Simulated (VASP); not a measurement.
# BaTiO3 (R3m) in VASP: a series of runs

BaTiO3 is run at these levels: LDA; tasks: single point.

All numbers are computed with VASP 6.6.1; they aren't measurements. Logs are shortened: lines on timing, memory, paths and dates and some standing lists are left out, and cuts for length are marked.

### Step 1. The cell of the first run

The structure is trigonal, space group R3m (No. 160). Conventional cell: a = 5.576 Å, b = 5.576 Å, c = 6.842 Å, α = 90.00°, β = 90.00°, γ = 120.00°. Within 3.6 Å of Ba (site symmetry 3m) lie 12 O at 2.58 to 3.01 Å and 8 Ti at 3.28 to 3.56 Å. Within 2.5 Å of Ti (site symmetry 3m) lie 6 O at 1.89 to 2.06 Å. Within 2.6 Å of O (site symmetry m) lie 2 Ti at 1.89 to 2.06 Å and 1 Ba at 2.58 Å.

### Step 2. Single point, LDA

Input file INCAR:

```
PREC = Accurate
ENCUT = 600
EDIFF = 1E-6
ISMEAR = 0
SIGMA = 0.05
LREAL = F
LASPH = T
NELM = 120
ALGO = Normal
ISIF = 2
LWAVE = F
LCHARG = T
GGA = CA
LELF = T
LVHAR = T
NBANDS = 28
GGA_COMPAT = F
```

Input file KPOINTS:

```
regular mesh
0
Gamma
  6 6 6
```

Input file POSCAR:

```
BaTiO3
1.0
    2.7879170987      1.6096046874      2.2805008918
   -2.7879170987      1.6096046874      2.2805008918
    0.0000000000     -3.2192093748      2.2805008918
Ba Ti O
1 1 3
Direct
    0.0297555863      0.0297555863      0.0297555863
    0.5093382133      0.5093382133      0.5093382133
    0.4910325072      0.4910325072      0.9867745297
    0.4910325072      0.9867745297      0.4910325072
    0.9867745297      0.4910325072      0.4910325072
```

Potentials or basis: VASP PAW LDA potentials, release 64 (Ba_sv, Ti_sv, O).

Command:

```bash
$ cat potpaw_LDA.64/Ba_sv/POTCAR potpaw_LDA.64/Ti_sv/POTCAR potpaw_LDA.64/O/POTCAR > POTCAR
$ mpirun -np 1 vasp_std > vasp.out
```

OUTCAR:

```text
PREC = Accurate
   ENCUT = 600
   EDIFF = 1E-6
   ISMEAR = 0
   LREAL = F
   LASPH = T
   NELM = 120
   ISIF = 2
   GGA = CA

 ion  position               nearest neighbor table
   1  0.030  0.030  0.030-   3 2.58   4 2.58   5 2.58   5 2.80   4 2.80   4 2.80   5 2.80   3 2.80
                             3 2.80   3 3.01   4 3.01   5 3.01   2 3.28   2 3.37   2 3.37   2 3.37
   2  0.509  0.509  0.509-   3 1.89   4 1.89   5 1.89   3 2.06   4 2.06   5 2.06   1 3.28   1 3.37
                             1 3.37   1 3.37   1 3.46   1 3.46   1 3.46   1 3.56
   3  0.491  0.491  0.987-   2 1.89   2 2.06   1 2.58   1 2.80   1 2.80   1 3.01
   4  0.491  0.987  0.491-   2 1.89   2 2.06   1 2.58   1 2.80   1 2.80   1 3.01
   5  0.987  0.491  0.491-   2 1.89   2 2.06   1 2.58   1 2.80   1 2.80   1 3.01

  LATTYP: Found a trigonal (rhomboedric) cell.
 ALAT       =     3.9451227251
 COS(alpha) =     0.0012226822

  Lattice vectors:

 A1 = (   2.7879170987,   1.6096046874,   2.2805008918)
 A2 = (  -2.7879170987,   1.6096046874,   2.2805008918)
 A3 = (   0.0000000000,  -3.2192093748,   2.2805008918)

Analysis of symmetry for initial positions (statically):
=====================================================================
 Subroutine PRICEL returns:
 Original cell was already a primitive cell.

 Routine SETGRP: Setting up the symmetry group for a
 trigonal (rhombohedral) supercell.

 Subroutine GETGRP returns: Found  6 space group operations
 (whereof  6 operations were pure point group operations)
 out of a pool of 12 trial point group operations.

The static configuration has the point symmetry C_3v.

Analysis of symmetry for dynamics (positions and initial velocities):
=====================================================================
 Subroutine PRICEL returns:
 Original cell was already a primitive cell.

 Routine SETGRP: Setting up the symmetry group for a
 trigonal (rhombohedral) supercell.

 Subroutine GETGRP returns: Found  6 space group operations
 (whereof  6 operations were pure point group operations)
 out of a pool of 12 trial point group operations.

The dynamic configuration has the point symmetry C_3v.

 Subroutine INISYM returns: Found  6 space group operations
 (whereof  6 operations are pure point group operations),
 and found     1 'primitive' translations

----------------------------------------------------------------------------------------

                                     Primitive cell

  volume of cell :      61.4017

  direct lattice vectors                    reciprocal lattice vectors
     2.787917099  1.609604687  2.280500892     0.179345362  0.103545093  0.146166719
    -2.787917099  1.609604687  2.280500892    -0.179345362  0.103545093  0.146166719
     0.000000000 -3.219209375  2.280500892     0.000000000 -0.207090186  0.146166719

  length of vectors
     3.945122725  3.945122725  3.945122725     0.253477918  0.253477918  0.253477918

  position of ions in fractional coordinates (direct lattice)
     0.029755586  0.029755586  0.029755586
     0.509338213  0.509338213  0.509338213
     0.491032507  0.491032507  0.986774530
     0.491032507  0.986774530  0.491032507
     0.986774530  0.491032507  0.491032507

  ion indices of the primitive-cell ions
   primitive index   ion index
                 1           1
                 2           2
                 3           3
                 4           4
                 5           5

----------------------------------------------------------------------------------------

 KPOINTS: regular mesh

Automatic generation of k-mesh.
 Grid dimensions read from file:
 generate k-points for:    6    6    6

 Generating k-lattice:

  Cartesian coordinates                     Fractional coordinates (reciprocal lattice)
     0.029890894  0.017257515  0.024361120     0.166666667  0.000000000  0.000000000
    -0.029890894  0.017257515  0.024361120     0.000000000  0.166666667  0.000000000
     0.000000000 -0.034515031  0.024361120     0.000000000  0.000000000  0.166666667

  Length of vectors
     0.042246320  0.042246320  0.042246320

  Shift w.r.t. Gamma in fractional coordinates (k-lattice)
     0.000000000  0.000000000  0.000000000

 Subroutine IBZKPT returns following result:
 ===========================================

 Found     32 irreducible k-points:

 Following reciprocal coordinates:
            Coordinates               Weight
  0.000000  0.000000  0.000000      1.000000
  0.166667 -0.000000  0.000000      6.000000
  0.333333 -0.000000  0.000000      6.000000
  0.500000 -0.000000  0.000000      3.000000
  0.166667  0.166667  0.000000      6.000000
  0.333333  0.166667 -0.000000     12.000000
[... 16 lines left out ...]
  0.500000  0.500000  0.166667      6.000000
 -0.333333  0.500000  0.166667     12.000000
 [... further k-points ...]
   k-points           NKPTS =     32   k-points in BZ     NKDIM =     32   number of bands    NBANDS=     28
   number of dos      NEDOS =    301   number of ions     NIONS =      5
   total plane-waves  NPLWV =  32768
   dimension x,y,z NGX =    32 NGY =   32 NGZ =   32
   dimension x,y,z NGXF=    64 NGYF=   64 NGZF=   64
   ions per type =               1   1   3
   NGX,Y,Z   is equivalent  to a cutoff of  13.48, 13.48, 13.48 a.u.
   NGXF,Y,Z  is equivalent  to a cutoff of  26.97, 26.97, 26.97 a.u.
 SYSTEM =  unknown system
   PREC   = accura    normal or accurate (medium, high low for compatibility)
   ISTART =      0    job   : 0-new  1-cont  2-samecut
   ICHARG =      2    charge: 1-file 2-atom 10-const
   ISPIN  =      1    spin polarized calculation?
   LNONCOLLINEAR =      F non collinear calculations
   LSORBIT =      F    spin-orbit coupling
   LASPH  =      T    aspherical Exc in radial PAW
   ENCUT  =  600.0 eV  44.10 Ry    6.64 a.u.   7.88  7.88  7.88*2*pi/ulx,y,z
   NELM   =    120;   NELMIN=  2; NELMDL= -5     # of ELM steps
   EDIFF  = 0.1E-05   stopping-criterion for ELM
   LREAL  =      F    real-space projection
[... 7 lines left out ...]
   TEBEG  =    0.0;   TEEND  =   0.0 temperature during run
   PSTRESS=    0.0 pullay stress
   NELECT =      40.0000    total number of electrons
   NUPDOWN=      -1.0000    fix difference up-down
   EMIN   =  10.00;   EMAX   =-10.00  energy-range for DOS
   EFERMI =   0.00;   METHOD = LEGACY
   ISMEAR =     0;   SIGMA  =   0.05  broadening in eV -4-tet -1-fermi 0-gaus
   EFERMI_NEDOS =   21; number of points for ismear=-14 and -15
   IALGO  =     38    algorithm
   IMIX   =      4    mixing-type and parameters
     AMIX     =   0.40;   BMIX     =  1.00
     AMIX_MAG =   1.60;   BMIX_MAG =  1.00
  volume/ion in A,a.u.               =      12.28        82.87
  Fermi-wavevector in a.u.,A,eV,Ry     =   1.419171  2.681844 27.402752  2.014045
  Thomas-Fermi vector in A             =   2.540219
   LORBIT       =      0    0 simple, 1 ext, 2 COOP (PROOUT), +10 PAW based schemes
   GGA     = CA    functional components
   LHFCALC =     F    Hartree Fock is set to
   AEXX    =    0.0000 exact exchange contribution
   IVDW    =     0    specifies the selected vdW correction
   LEPSILON=     F    determine dielectric tensor
   LRPA    =     F    only Hartree local field effects (RPA)
 non-spin polarized calculation
 Gauss-broadening in eV      SIGMA  =   0.05
  energy-cutoff  :      600.00
  volume of cell :       61.40
 maximum number of plane-waves:      2103
   NGX = 15   NGY = 15   NGZ = 15

 number of electron      40.0000014 magnetization

 Free energy of the ion-electron system (eV)
  ---------------------------------------------------
  ext. energy  EPLUGINS =         0.00000000
  ---------------------------------------------------
  free energy    TOTEN  =       -43.99756975 eV

  energy without entropy =      -43.99756975  energy(sigma->0) =      -43.99756975

 E-fermi :   4.1581     XC(G=0): -11.9389

 val. band max:        3.8108902956   @ k =   0.5000   0.5000   0.5000
 cond. band min:       5.9307581956   @ k =   0.0000   0.0000   0.0000
 fundamental gap:      2.1198679000
 Fermi energy:         4.1581309274

 k-point     1 :       0.0000    0.0000    0.0000
  band No.  band energies     occupation
      1     -51.7337      2.00000
      2     -28.3999      2.00000
      3     -28.3999      2.00000
      4     -28.3943      2.00000
      5     -20.6807      2.00000
      6     -12.8353      2.00000
[... 20 lines left out ...]
     27       9.0497      0.00000
     28      11.4312      0.00000

 k-point     2 :       0.1667   -0.0000    0.0000
  band No.  band energies     occupation
      1     -51.7333      2.00000
      2     -28.4156      2.00000
      3     -28.3992      2.00000
      4     -28.3951      2.00000
      5     -20.6410      2.00000
      6     -12.8855      2.00000
[... 20 lines left out ...]
     27       9.5414      0.00000
     28      12.0734      0.00000

 k-point     3 :       0.3333   -0.0000    0.0000
  band No.  band energies     occupation
      1     -51.7326      2.00000
      2     -28.4496      2.00000
      3     -28.3977      2.00000
      4     -28.3938      2.00000
      5     -20.5593      2.00000
      6     -13.0878      2.00000
[... 20 lines left out ...]
     27      10.7713      0.00000
     28      12.4503      0.00000

 k-point     4 :       0.5000   -0.0000    0.0000
  band No.  band energies     occupation
      1     -51.7322      2.00000
      2     -28.4664      2.00000
      3     -28.3970      2.00000
      4     -28.3932      2.00000
      5     -20.5173      2.00000
      6     -13.2084      2.00000
[... 578 lines left out ...]
     27      11.5045      0.00000
     28      12.6066      0.00000

 k-point    23 :       0.5000    0.5000    0.1667
  band No.  band energies     occupation
      1     -51.7305      2.00000
      2     -28.4620      2.00000
      3     -28.4585      2.00000
      4     -28.4086      2.00000
      5     -20.3946      2.00000
      6     -12.4290      2.00000
[... 20 lines left out ...]
     27      12.5529      0.00000
     28      12.9952      0.00000

 k-point    24 :      -0.3333    0.5000    0.1667
  band No.  band energies     occupation
      1     -51.7308      2.00000
      2     -28.4617      2.00000
      3     -28.4439      2.00000
      4     -28.4093      2.00000
      5     -20.4196      2.00000
      6     -12.6085      2.00000
[... 20 lines left out ...]
     27      12.1721      0.00000
     28      12.8272      0.00000

 [... further k-points ...]

------------------------ aborting loop because EDIFF is reached ----------------------------------------

  FORCE on cell =-STRESS in cart. coord.  units (eV):
  Direction    XX          YY          ZZ          XY          YZ          ZX
  --------------------------------------------------------------------------------------
  -------------------------------------------------------------------------------------
  Total        1.2536037      1.2536037      2.3922343      0.0000000      0.0000000      0.0000000
  in kB       32.7107316     32.7107316     62.4214298      0.0000000      0.0000000      0.0000000
  external PRESSURE =      42.6142977 kB  Pullay stress =       0.0000000 kB

 VOLUME and BASIS-vectors are now :
 -----------------------------------------------------------------------------
  energy-cutoff  :      600.00
  volume of cell :       61.40
      direct lattice vectors                 reciprocal lattice vectors
     2.787917099  1.609604687  2.280500892     0.179345362  0.103545093  0.146166719
    -2.787917099  1.609604687  2.280500892    -0.179345362  0.103545093  0.146166719
     0.000000000 -3.219209375  2.280500892     0.000000000 -0.207090186  0.146166719

 POSITION                                       TOTAL-FORCE (eV/Angst)
 -----------------------------------------------------------------------------------
      0.00000      0.00000      0.20357         0.000000      0.000000     -1.734711
      0.00000      0.00000      3.48464         0.000000     -0.000000      0.684791
      0.00000     -1.59590      4.48994         0.000000      0.023652      0.349973
     -1.38209      0.79795      4.48994         0.020484     -0.011826      0.349973
      1.38209      0.79795      4.48994        -0.020484     -0.011826      0.349973
 -----------------------------------------------------------------------------------
    total drift:                                0.000000      0.000001      0.000732

  FREE ENERGIE OF THE ION-ELECTRON SYSTEM (eV)
  ---------------------------------------------------
  free  energy   TOTEN  =       -43.9975697471 eV

  energy  without entropy=      -43.9975697471  energy(sigma->0) =      -43.99756975
```

Run time: 43 s. Hardware: 1 thread of Intel Xeon (Emerald Rapids), shared host; peak memory 0.2 GiB.

What came out:

| Property | Result |
| --- | --- |
| Free energy | -43.9976 eV |
| Pressure | 4.3 GPa |
| Largest force | 1.735 eV/Å |
| Band gap on the k mesh | 2.12 eV (least direct gap 2.41 eV) |

Forces on the atoms (eV/Å):
```
Ba   0.000  0.000 -1.735
Ti   0.000  0.000  0.685
O    0.000  0.024  0.350
O    0.020 -0.012  0.350
O   -0.020 -0.012  0.350
```

Stress tensor (GPa, compression positive):
```
3.27 0.00 0.00
0.00 3.27 0.00
0.00 0.00 6.24
```

Levels at points of the mesh, in eV from the valence-band top:
```csv
k point,band 16,band 17,band 18,band 19,band 20,band 21,band 22,band 23,band 24,band 25
"(0.00, 0.00, 0.00)",-1.43,-1.18,-0.38,-0.29,-0.29,2.12,2.12,2.25,4.54,4.54
"(0.50, 0.00, 0.00)",-2.24,-1.84,-1.64,-0.85,-0.81,2.26,3.77,3.88,4.52,6.45
"(0.50, 0.50, 0.00)",-2.88,-1.67,-0.82,-0.77,-0.09,3.84,3.86,4.25,5.26,8.06
"(0.50, 0.50, 0.50)",-2.34,-2.27,-0.10,-0.10,0.00,4.49,4.56,4.56,6.98,6.99
```

Caveat: the cell differs from its parent crystal (all Ba atoms moved -0.200 Å, as atom 1 towards its neighbour atom 2 (Ti) at 3.360 Å); the cell stands under pressure; spin-orbit coupling is left out, which moves the levels of the heavy elements; forces of over 1 eV/Å act on the atoms, so gaps and moduli don't describe the material at rest. A k mesh can miss the band edges.

### Step 3. Single point, LDA

Input file INCAR:

```
SYSTEM = BaTiO3
  PREC = Accurate
  ENCUT = 600
  EDIFF = 1E-6
  ISMEAR = 0
  SIGMA = 0.05
  LREAL = .FALSE.
  LASPH = .TRUE.
  NELM = 120
  ALGO = Normal
  ISIF = 2
  LWAVE = .FALSE.
  LCHARG = .FALSE.
  NBANDS = 28
  GGA_COMPAT = .FALSE.
```

Input file KPOINTS:

```
regular mesh
0
G
  6 6 6
  0 0 0
```

POSCAR: that of step 2 with these lines changed.

```diff
@@ -8,3 +8,3 @@
 Direct
-    0.0297555863      0.0297555863      0.0297555863
+    0.0224472504      0.0224472504      0.0224472504
     0.5093382133      0.5093382133      0.5093382133
```

Potentials or basis: VASP PAW LDA potentials, release 64 (Ba_sv, Ti_sv, O).

Command:

```bash
$ cat potpaw_LDA.64/Ba_sv/POTCAR potpaw_LDA.64/Ti_sv/POTCAR potpaw_LDA.64/O/POTCAR > POTCAR
$ mpirun -np 1 vasp_std > vasp.out
```

It took 82 s on 1 thread of AMD EPYC (Zen 3), shared host; peak memory 0.17 GiB.

The run converged. Its results:

* Free energy: -44.0721 eV
* Pressure: 3.5 GPa
* Largest force: 1.255 eV/Å
* Band gap on the k mesh: 2.11 eV (least direct gap 2.39 eV)

Forces on the atoms (eV/Å):
```
Ba   0.000  0.000 -1.255
Ti   0.000  0.000  0.488
O    0.000 -0.007  0.256
O   -0.006  0.003  0.256
O    0.006  0.003  0.256
```

Stress tensor (GPa, compression positive):
```
2.90 0.00 0.00
0.00 2.90 0.00
0.00 0.00 4.65
```

Levels at points of the mesh, in eV from the valence-band top:
```csv
k point,band 16,band 17,band 18,band 19,band 20,band 21,band 22,band 23,band 24,band 25
"(0.00, 0.00, 0.00)",-1.39,-1.17,-0.37,-0.27,-0.27,2.11,2.11,2.24,4.54,4.54
"(0.50, 0.00, 0.00)",-2.17,-1.90,-1.68,-0.85,-0.80,2.27,3.79,3.88,4.53,6.46
"(0.50, 0.50, 0.00)",-2.90,-1.66,-0.82,-0.80,-0.09,3.85,3.87,4.25,5.27,8.06
"(0.50, 0.50, 0.50)",-2.35,-2.30,-0.07,-0.07,0.00,4.50,4.56,4.56,6.92,6.92
```

Caveat: the cell differs from its parent crystal (all Ba atoms moved -0.150 Å, as atom 1 towards its neighbour atom 2 (Ti) at 3.360 Å); the cell stands under pressure; spin-orbit coupling is left out, which moves the levels of the heavy elements; forces of over 1 eV/Å act on the atoms, so gaps and moduli don't describe the material at rest. A k mesh can miss the band edges.
